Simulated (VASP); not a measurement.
## AlSi16H7Cl3: single point with LDA

AlSi16H7Cl3, a slab with vacuum:

```xyz
27
Lattice="7.6792 0.0000 0.0000 3.8396 6.6504 0.0000 0.0000 0.0000 17.8688" Properties=species:S:1:pos:R:3 pbc="T T T"
H     1.9198    1.1084    1.0000
H     5.7594    1.1084    1.0000
H     3.8396    4.4336    1.0000
H     7.6792    4.4336    1.0000
H     3.8363    0.0004    7.8444
H     2.0221    3.2881    7.8190
H     5.6825    3.4879    7.5567
Si    1.9198    1.1084    2.5000
Si    5.7594    1.1084    2.5000
Si    3.8396    4.4336    2.5000
Si    7.6792    4.4336    2.5000
Si    0.0034    2.2175    3.1901
Si    3.8467    2.2131    3.1942
Si    1.9280    5.5462    3.2145
Si    5.7495    5.5494    3.2226
Si    0.1023    2.2587    5.4960
Si    3.8144    2.1564    5.5076
Si    1.8871    5.5102    5.5400
Si    5.7837    5.5977    5.5520
Si   -0.0281    0.0394    5.9330
Si    3.8530   -0.0081    6.3401
Si    1.9936    3.3190    6.3197
Si    5.7754    3.3056    6.0006
Al    6.2558    2.3944    8.8106
Cl    7.1002    0.4225    8.3668
Cl    7.6907    3.7060    9.5810
Cl    4.3652    2.1634    9.6887
```

* Program: VASP 6.6.1
* Task: single point
* Functional: LDA
* Potentials or basis: VASP PAW LDA potentials, release 64 (H, Si, Al, Cl)
* Cutoff: 400 eV
* k mesh: 2 × 2 × 1
* Occupations: gaussian, width 0.05 eV
* Spin: collinear spin
* Starting moments: [0.0, 0.0, 0.0, 0.0, 0.0, 0.0, 0.0, 0.0, 0.0, 0.0, 0.0, 0.0, 0.0, 0.0, 0.0, 0.0, 0.0, 0.0, 0.0, 0.22, 0.0, 0.0, 0.0, 0.0, 0.0, 0.0, 0.0] μB

```
Largest force                                         : 0.240 eV/Å
Net moment                                            : 0.00 μB per cell
Valence electrons inside the program's atomic spheres : H 0.56, 0.55, 0.59 (each value once); Si 1.74, 1.73, 1.72, 1.75, 1.67 (each value once); Al 0.75; Cl 5.11, 5.13, 5.12
```

Forces on the atoms (eV/Å):
```
H   -0.006 -0.028 -0.108
H    0.039 -0.013 -0.090
H    0.021  0.014 -0.083
H   -0.042  0.041 -0.142
H    0.014  0.001 -0.031
H   -0.034 -0.006  0.010
H    0.066 -0.111  0.120
Si  -0.007 -0.044  0.019
Si   0.041  0.001  0.073
Si   0.036 -0.012  0.149
Si  -0.039  0.043  0.036
Si   0.025  0.069 -0.052
Si  -0.047  0.011  0.007
Si  -0.064 -0.060 -0.020
Si   0.018  0.015 -0.043
Si  -0.044  0.135  0.032
Si   0.063 -0.033 -0.010
Si  -0.141 -0.049 -0.005
Si   0.033 -0.117  0.116
Si   0.015  0.017  0.030
Si  -0.010  0.007  0.009
Si   0.017  0.024  0.033
Si   0.001  0.092 -0.067
Al  -0.130  0.163  0.119
Cl   0.086 -0.039 -0.027
Cl  -0.124 -0.116 -0.010
Cl   0.213 -0.004 -0.066
```

Levels at points of the mesh, in eV from the Fermi level:
Spin up:
| k point | band 43 | band 44 | band 45 | band 46 | band 47 | band 48 | band 49 | band 50 | band 51 | band 52 |
| --- | --- | --- | --- | --- | --- | --- | --- | --- | --- | --- |
| (0.00, 0.00, 0.00) | -2.39 | -1.93 | -1.91 | -1.17 | -1.16 | -0.31 | -0.08 | 0.12 | 0.26 | 0.64 |
| (0.50, 0.00, 0.00) | -2.81 | -2.66 | -2.59 | -1.90 | -1.88 | 0.08 | 0.47 | 0.92 | 1.26 | 1.48 |
| (0.50, 0.50, 0.00) | -2.78 | -2.77 | -2.55 | -1.93 | -1.88 | 0.16 | 0.54 | 0.73 | 1.28 | 1.53 |
| (0.00, 0.50, 0.00) | -2.76 | -2.74 | -2.61 | -1.91 | -1.87 | 0.14 | 0.46 | 0.85 | 1.39 | 1.46 |
Spin down:
| k point | band 45 | band 46 | band 47 | band 48 | band 49 | band 50 |
| --- | --- | --- | --- | --- | --- | --- |
| (0.00, 0.00, 0.00) | -1.91 | -1.17 | -1.16 | -0.31 | -0.08 | 0.12 |
| (0.50, 0.00, 0.00) | -2.59 | -1.90 | -1.88 | 0.08 | 0.47 | 0.92 |
| (0.50, 0.50, 0.00) | -2.55 | -1.93 | -1.88 | 0.16 | 0.54 | 0.73 |
| (0.00, 0.50, 0.00) | -2.61 | -1.91 | -1.87 | 0.14 | 0.46 | 0.85 |

Run time: 36 min on 1 thread of Intel Xeon 8259CL (shared host), peak memory 0.7 GiB.

Caveat: the k points lie up to 0.47 Å⁻¹ apart; there is no dipole correction, which matters where the two faces differ.
